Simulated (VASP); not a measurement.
Set up this calculation in VASP 6.6.1, as the native input.

- Task: single point
- Functional: PBE
- Potentials or basis: VASP PAW PBE potentials, release 64 (As)
- Cutoff: 520 eV
- k mesh: 6 × 6 × 1
- Occupations: gaussian, width 0.01 eV
- Spin: no spin polarisation
- Dipole correction: yes
- Further INCAR settings: ALGO = Normal; EDIFF = 1e-07; NBANDS = 12

The structure of As lies in POSCAR:

```
As
1.0
    3.5749013640      0.0000000000      0.0000000000
   -1.7874506820      3.0959553972      0.0000000000
    0.0000000000      0.0000000000     26.4156438000
As
2
Direct
    0.3333333333      0.6666666667      0.3206195636
    0.6666666667      0.3333333333      0.3724478490
```

The input as run:

INCAR

```
SYSTEM = As
ALGO = Normal
DIPOL = 0.5 0.5 0.347
EDIFF = 1E-7
ENCUT = 520
GGA = PE
IDIPOL = 3
ISIF = 2
ISMEAR = 0
LASPH = .True.
LCHARG = .False.
LDIPOL = .True.
LREAL = .False.
LWAVE = .False.
NBANDS = 12
NELM = 100
PREC = Accurate
SIGMA = 0.01
```

KPOINTS

```
k-points
0
Gamma
  6 6 1
  0 0 0
```

Potentials or basis: VASP PAW PBE potentials, release 64 (As).

The run is started by

```sh
$ cat potpaw_PBE.64/As/POTCAR > POTCAR
$ mpirun -np 1 vasp_std > vasp.out
```

It gave:

```yaml
Largest_force: 0.460 eV/Å
Band_gap_on_the_k_mesh: 1.67 eV (least direct gap 2.06 eV)
```

It took 57 s on 1 thread of AMD EPYC 7R13, with other jobs on the host, peak memory 0.33 GiB.
